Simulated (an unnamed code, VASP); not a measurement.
# B3As5: VASP beside the unnamed code

```xyz
8
Lattice="5.5280 0.0000 0.0000 0.0000 4.6497 0.0000 0.0000 0.0000 6.8945" Properties=species:S:1:pos:R:3 pbc="T T T"
B     2.7640    2.3248    1.8652
B     2.7640    2.3248    5.0293
B     2.7640    2.3248    3.4473
As    4.0866    0.0000    2.2392
As    4.0866    0.0000    4.6553
As    1.4415    0.0000    2.2392
As    1.4415    0.0000    4.6553
As    2.7640    2.3248    0.0000
```

Alike in both runs: functional PBE; k mesh 4 × 3 × 3; occupations gaussian, width 0.2 eV; no spin polarisation.

The unnamed code relaxed the structure, and its values are those at the end. VASP's run is a single point on that final structure, the one shown.

|  | VASP | unnamed code |
| --- | --- | --- |
| version | VASP 6.6.1 | unnamed code |
| potentials or method | VASP PAW PBE potentials, release 64 (B, As) | scalar-relativistic, plane waves, PAW |
| plane-wave cutoff (eV) | 500 | 420 |
| valence electrons in the cell | 34 | 84 |

The unnamed code gave:

| Quantity | Value |
| --- | --- |
| gap on the k mesh at the Fermi level (eV) | none |
| pressure (GPa) | 0.0 |
| rms of the force components (eV/Å) | 0.019 |

Problem. Estimate VASP's values.

Solution. gap on the k mesh at the Fermi level (eV): none; pressure (GPa): 0.2; rms of the force components (eV/Å): 0.039.

A gap of «none» marks a metal or a gap that the smearing closes. VASP's potentials hold 34 valence electrons a cell and the unnamed code's 84, so a difference there can come from the potentials and not from the codes.

The k mesh is coarse, so the values compare programs but aren't converged.

Time and hardware:

- unnamed code: 42 s of wall time on 1 thread of an Intel Xeon 6975P-C (Granite Rapids), started by `dft run input.yaml --threads 1 --pin off --max-ram 2560MiB --backend cpu --events-out ev --progress --plain --runs-dir out`.

Each run was timed once on a host shared with other jobs, which can slow it. The unnamed code's time covers its whole relaxation, of 12 steps. The unnamed code was a development build.
